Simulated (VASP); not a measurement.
# P2C2O (P6/mmm) in VASP: a series of runs

Runs on P2C2O. Level: PBE+D3(BJ). Tasks: single point, relaxation of cell and atoms.

Everything below comes from runs of VASP 6.6.1. Logs are shortened: lines on timing, memory, paths and dates and some standing lists are left out, and cuts for length are marked.

## (1) The cell of the first run

Symmetry: P6/mmm, No. 191, hexagonal system. The conventional cell has a = 2.820 Å, b = 2.820 Å, c = 8.153 Å, α = 90.00°, β = 90.00°, γ = 120.00°. Within 2.3 Å of P (site symmetry 6mm) lie 1 O at 1.73 Å and 1 C at 1.73 Å. C (site symmetry 6mm) has 1 C at 1.24 Å and 1 P at 1.73 Å within 1.8 Å. Within 2.3 Å of O (site symmetry 6/mmm) lie 2 P at 1.73 Å.

The cell was generated, and may not be a known phase.

## (2) Single point, PBE+D3(BJ)

Input file INCAR:

```
SYSTEM = P2C2O
PREC = Accurate
ENCUT = 520
EDIFF = 1E-6
ISMEAR = 0
SIGMA = 0.1
LREAL = .False.
LASPH = .True.
NELM = 80
ALGO = Normal
ISIF = 2
LWAVE = .False.
LCHARG = .False.
GGA = PE
IVDW = 12
NBANDS = 20
```

Input file KPOINTS:

```
Automatic mesh
0
Gamma
  6 6 2
  0 0 0
```

Input file POSCAR:

```
P2C2O
1.0
    2.8196944321      0.0000000023      0.0000000000
   -1.4098472181      2.4419270080      0.0000000000
    0.0000000000      0.0000000000      8.1529917502
P C O
2 2 1
Direct
    0.0000000000      0.0000000000      0.7117627605
    0.0000000000      0.0000000000      0.2882372395
    0.0000000000      0.0000000000      0.0761330082
    0.0000000000      0.0000000000      0.9238669918
    0.0000000000      0.0000000000      0.5000000000
```

Potentials or basis: VASP PAW PBE potentials, release 64 (P, C, O).

Command:

```
> cat potpaw_PBE.64/P/POTCAR potpaw_PBE.64/C/POTCAR potpaw_PBE.64/O/POTCAR > POTCAR
> mpirun -np 1 vasp_std > vasp.out
```

OUTCAR:

```text
SYSTEM = P2C2O
   PREC = Accurate
   ENCUT = 520
   EDIFF = 1E-6
   ISMEAR = 0
   LREAL = .False.
   LASPH = .True.
   NELM = 80
   ISIF = 2
   GGA = PE
   IVDW = 12
 IVDW          = 12

 ion  position               nearest neighbor table
   1  0.000  0.000  0.712-   5 1.73   4 1.73
   2  0.000  0.000  0.288-   5 1.73   3 1.73
   3  0.000  0.000  0.076-   4 1.24   2 1.73
   4  0.000  0.000  0.924-   3 1.24   1 1.73
   5  0.000  0.000  0.500-   1 1.73   2 1.73

  LATTYP: Found a hexagonal cell.
 ALAT       =     2.8196944321
 C/A-ratio  =     2.8914451358

  Lattice vectors:

 A1 = (   2.8196944321,   0.0000000023,   0.0000000000)
 A2 = (  -1.4098472181,   2.4419270080,   0.0000000000)
 A3 = (   0.0000000000,   0.0000000000,   8.1529917502)

Analysis of symmetry for initial positions (statically):
=====================================================================
 Subroutine PRICEL returns:
 Original cell was already a primitive cell.

 Routine SETGRP: Setting up the symmetry group for a
 hexagonal supercell.

 Subroutine GETGRP returns: Found 24 space group operations
 (whereof 24 operations were pure point group operations)
 out of a pool of 24 trial point group operations.

The static configuration has the point symmetry D_6h.

Analysis of symmetry for dynamics (positions and initial velocities):
=====================================================================
 Subroutine PRICEL returns:
 Original cell was already a primitive cell.

 Routine SETGRP: Setting up the symmetry group for a
 hexagonal supercell.

 Subroutine GETGRP returns: Found 24 space group operations
 (whereof 24 operations were pure point group operations)
 out of a pool of 24 trial point group operations.

The dynamic configuration has the point symmetry D_6h.

 Subroutine INISYM returns: Found 24 space group operations
 (whereof 24 operations are pure point group operations),
 and found     1 'primitive' translations

----------------------------------------------------------------------------------------

                                     Primitive cell

  volume of cell :      56.1373

  direct lattice vectors                    reciprocal lattice vectors
     2.819694432  0.000000002  0.000000000     0.354648358  0.204756325  0.000000000
    -1.409847218  2.441927008  0.000000000    -0.000000000  0.409512650  0.000000000
     0.000000000  0.000000000  8.152991750     0.000000000  0.000000000  0.122654362

  length of vectors
     2.819694432  2.819694432  8.152991750     0.409512650  0.409512650  0.122654362

  position of ions in fractional coordinates (direct lattice)
     0.000000000  0.000000000  0.711762761
     0.000000000  0.000000000  0.288237239
     0.000000000  0.000000000  0.076133008
     0.000000000  0.000000000  0.923866992
     0.000000000  0.000000000  0.500000000

  ion indices of the primitive-cell ions
   primitive index   ion index
                 1           1
                 2           2
                 3           3
                 4           4
                 5           5

----------------------------------------------------------------------------------------

 KPOINTS: Automatic mesh

Automatic generation of k-mesh.
 Grid dimensions read from file:
 generate k-points for:    6    6    2

 Generating k-lattice:

  Cartesian coordinates                     Fractional coordinates (reciprocal lattice)
     0.059108060  0.034126054  0.000000000     0.166666667 -0.000000000  0.000000000
    -0.000000000  0.068252108  0.000000000    -0.000000000  0.166666667  0.000000000
     0.000000000  0.000000000  0.061327181     0.000000000  0.000000000  0.500000000

  Length of vectors
     0.068252108  0.068252108  0.061327181

  Shift w.r.t. Gamma in fractional coordinates (k-lattice)
     0.000000000  0.000000000  0.000000000

 Subroutine IBZKPT returns following result:
 ===========================================

 Found     14 irreducible k-points:

 Following reciprocal coordinates:
            Coordinates               Weight
  0.000000  0.000000  0.000000      1.000000
  0.166667  0.000000  0.000000      6.000000
  0.333333  0.000000  0.000000      6.000000
  0.500000  0.000000  0.000000      3.000000
  0.166667  0.166667  0.000000      6.000000
  0.333333  0.166667  0.000000     12.000000
  0.333333  0.333333  0.000000      2.000000
  0.000000  0.000000  0.500000      1.000000
  0.166667  0.000000  0.500000      6.000000
  0.333333  0.000000  0.500000      6.000000
  0.500000  0.000000  0.500000      3.000000
  0.166667  0.166667  0.500000      6.000000
  0.333333  0.166667  0.500000     12.000000
  0.333333  0.333333  0.500000      2.000000
   k-points           NKPTS =     14   k-points in BZ     NKDIM =     14   number of bands    NBANDS=     20
   number of dos      NEDOS =    301   number of ions     NIONS =      5
   total plane-waves  NPLWV =  36864
   dimension x,y,z NGX =    24 NGY =   24 NGZ =   64
   dimension x,y,z NGXF=    48 NGYF=   48 NGZF=  128
   ions per type =               2   2   1
   NGX,Y,Z   is equivalent  to a cutoff of  14.15, 14.15, 13.05 a.u.
   NGXF,Y,Z  is equivalent  to a cutoff of  28.30, 28.30, 26.10 a.u.
 SYSTEM =  P2C2O
   PREC   = accura    normal or accurate (medium, high low for compatibility)
   ISTART =      0    job   : 0-new  1-cont  2-samecut
   ICHARG =      2    charge: 1-file 2-atom 10-const
   ISPIN  =      1    spin polarized calculation?
   LNONCOLLINEAR =      F non collinear calculations
   LSORBIT =      F    spin-orbit coupling
   LASPH  =      T    aspherical Exc in radial PAW
   ENCUT  =  520.0 eV  38.22 Ry    6.18 a.u.   5.24  5.24 15.16*2*pi/ulx,y,z
   NELM   =     80;   NELMIN=  2; NELMDL= -5     # of ELM steps
   EDIFF  = 0.1E-05   stopping-criterion for ELM
   LREAL  =      F    real-space projection
   EDIFFG = 0.1E-04   stopping-criterion for IOM
   NSW    =      0    number of steps for IOM
   IBRION =     -1    ionic relax: 0-MD 1-quasi-New 2-CG
   NFREE  =      0    steps in history (QN), initial steepest desc. (CG)
   ISIF   =      2    stress and relaxation
   ISYM   =      2    0-nonsym 1-usesym 2-fastsym
   POTIM  = 0.5000    time-step for ionic-motion
   TEBEG  =    0.0;   TEEND  =   0.0 temperature during run
   PSTRESS=    0.0 pullay stress
   NELECT =      24.0000    total number of electrons
   NUPDOWN=      -1.0000    fix difference up-down
   EMIN   =  10.00;   EMAX   =-10.00  energy-range for DOS
   EFERMI =   0.00;   METHOD = LEGACY
   ISMEAR =     0;   SIGMA  =   0.10  broadening in eV -4-tet -1-fermi 0-gaus
   EFERMI_NEDOS =   21; number of points for ismear=-14 and -15
   IALGO  =     38    algorithm
   IMIX   =      4    mixing-type and parameters
     AMIX     =   0.40;   BMIX     =  1.00
     AMIX_MAG =   1.60;   BMIX_MAG =  1.00
  volume/ion in A,a.u.               =      11.23        75.77
  Fermi-wavevector in a.u.,A,eV,Ry     =   1.233279  2.330559 20.694150  1.520977
  Thomas-Fermi vector in A             =   2.368016
   LORBIT       =      0    0 simple, 1 ext, 2 COOP (PROOUT), +10 PAW based schemes
   GGA     = PE    functional components
   LHFCALC =     F    Hartree Fock is set to
   AEXX    =    0.0000 exact exchange contribution
   IVDW    =    12    specifies the selected vdW correction
   LEPSILON=     F    determine dielectric tensor
   LRPA    =     F    only Hartree local field effects (RPA)
 non-spin polarized calculation
 Gauss-broadening in eV      SIGMA  =   0.10
  energy-cutoff  :      520.00
  volume of cell :       56.14
 maximum number of plane-waves:      1532
 NGX is ok and might be reduce to    24

 number of electron      24.0000005 magnetization

 Free energy of the ion-electron system (eV)
  ---------------------------------------------------
  ext. energy  EPLUGINS =         0.00000000
  ---------------------------------------------------
  free energy    TOTEN  =       -30.29972569 eV

  energy without entropy =      -30.28714481  energy(sigma->0) =      -30.29343525

 E-fermi :   6.2800     XC(G=0): -10.9949

 val. band max:        5.9790912200   @ k =   0.3333   0.1667   0.0000
 cond. band min:       6.2887151170   @ k =   0.3333   0.0000   0.0000
 fundamental gap:      0.3096238970
 Fermi energy:         6.2799627530

 k-point     1 :       0.0000    0.0000    0.0000
  band No.  band energies     occupation
      1     -14.5833      2.00000
      2      -9.8223      2.00000
      3      -8.8659      2.00000
      4      -5.5250      2.00000
      5      -4.0237      2.00000
      6       1.9645      2.00000
[... 12 lines left out ...]
     19      15.2214      0.00000
     20      15.9029      0.00000

 k-point     2 :       0.1667    0.0000    0.0000
  band No.  band energies     occupation
      1     -14.3612      2.00000
      2      -9.4187      2.00000
      3      -8.3572      2.00000
      4      -5.1457      2.00000
      5      -3.7316      2.00000
      6       1.6356      2.00000
[... 12 lines left out ...]
     19      15.5867      0.00000
     20      15.5906      0.00000

 k-point     3 :       0.3333    0.0000    0.0000
  band No.  band energies     occupation
      1     -13.8793      2.00000
      2      -8.4123      2.00000
      3      -7.0249      2.00000
      4      -4.1409      2.00000
      5      -3.0654      2.00000
      6      -0.0091      2.00000
[... 12 lines left out ...]
     19      14.6503      0.00000
     20      15.8495      0.00000

 k-point     4 :       0.5000    0.0000    0.0000
  band No.  band energies     occupation
      1     -13.6154      2.00000
      2      -7.7338      2.00000
      3      -6.0184      2.00000
      4      -3.1832      2.00000
      5      -2.6648      2.00000
      6      -1.5474      2.00000
[... 199 lines left out ...]
 k-point    13 :       0.3333    0.1667    0.5000
  band No.  band energies     occupation
      1     -13.6204      2.00000
      2      -7.8920      2.00000
      3      -5.1672      2.00000
      4      -4.9774      2.00000
      5      -1.5952      2.00000
      6      -0.5932      2.00000
[... 12 lines left out ...]
     19      16.0285      0.00000
     20      16.8442      0.00000

 k-point    14 :       0.3333    0.3333    0.5000
  band No.  band energies     occupation
      1     -13.4897      2.00000
      2      -7.5188      2.00000
      3      -4.7598      2.00000
      4      -4.4106      2.00000
      5      -1.3635      2.00000
      6       0.2281      2.00000
[... 12 lines left out ...]
     19      16.1444      0.00000
     20      16.6055      0.00000

------------------------ aborting loop because EDIFF is reached ----------------------------------------

 Edisp (eV)   -1.35755

 E8    (eV) :    -0.4597

  FORCE on cell =-STRESS in cart. coord.  units (eV):
  Direction    XX          YY          ZZ          XY          YZ          ZX
  --------------------------------------------------------------------------------------
  -------------------------------------------------------------------------------------
  Total      -0.17052    -0.17052    -0.26040     0.00000     0.00000     0.00000
  in kB      -4.86675    -4.86675    -7.43196     0.00000     0.00000     0.00000
  external pressure =       -5.72 kB  Pullay stress =        0.00 kB

 VOLUME and BASIS-vectors are now :
 -----------------------------------------------------------------------------
  energy-cutoff  :      520.00
  volume of cell :       56.14
      direct lattice vectors                 reciprocal lattice vectors
     2.819694432  0.000000002  0.000000000     0.354648358  0.204756325  0.000000000
    -1.409847218  2.441927008  0.000000000    -0.000000000  0.409512650  0.000000000
     0.000000000  0.000000000  8.152991750     0.000000000  0.000000000  0.122654362

 POSITION                                       TOTAL-FORCE (eV/Angst)
 -----------------------------------------------------------------------------------
      0.00000      0.00000      5.80300         0.000000     -0.000000      0.056617
      0.00000      0.00000      2.35000        -0.000000      0.000000     -0.056617
      0.00000      0.00000      0.62071        -0.000000      0.000000      0.124429
      0.00000      0.00000      7.53228        -0.000000      0.000000     -0.124429
      0.00000      0.00000      4.07650        -0.000000      0.000000     -0.000000
 -----------------------------------------------------------------------------------
    total drift:                                0.000000     -0.000000      0.000000

  FREE ENERGIE OF THE ION-ELECTRON SYSTEM (eV)
  ---------------------------------------------------
  free  energy   TOTEN  =       -31.6572806716 eV

  energy  without entropy=      -31.6446997900  energy(sigma->0) =      -31.65099023
```

Run time: 11 s. Hardware: 1 thread of AMD EPYC 9R45 (Zen 5), shared host; peak memory 0.16 GiB.

What came out:

```
Free energy                : -31.6573 eV
Pressure                   : -0.6 GPa
Largest force              : 0.124 eV/Å
Band gap on the k mesh     : zero (bands 12 and 13 overlap by 5.97 eV)
Dispersion energy per atom : -0.272 eV
```

Forces in eV/Å, atoms in the order of the input:
```
P    0.000  0.000  0.057
P    0.000  0.000 -0.057
C    0.000  0.000  0.124
C    0.000  0.000 -0.124
O    0.000  0.000  0.000
```

Levels at points of the mesh, in eV from the Fermi level:
```
           k point  band 9  band 10  band 11  band 12  band 13  band 14  band 15  band 16
(0.00, 0.00, 0.00)   -2.50    -0.44    -0.44     3.65     3.65     6.44     6.44     7.86
(0.50, 0.00, 0.00)   -3.32    -1.67    -1.63    -1.53     0.33     1.28     1.74     4.05
(0.00, 0.00, 0.50)   -1.58    -0.47    -0.47     4.04     4.04     5.54     5.54     6.90
(0.50, 0.00, 0.50)   -3.46    -3.28    -2.41    -1.79     1.02     1.95     2.98     3.00
```

Caveat: the k points lie up to 0.43 Å⁻¹ apart, too coarse for converged energies and pressures of a metal.

(Continued in part 2 of 2.)

The gap in the log of VASP goes by the Fermi energy; the results here count the filled bands.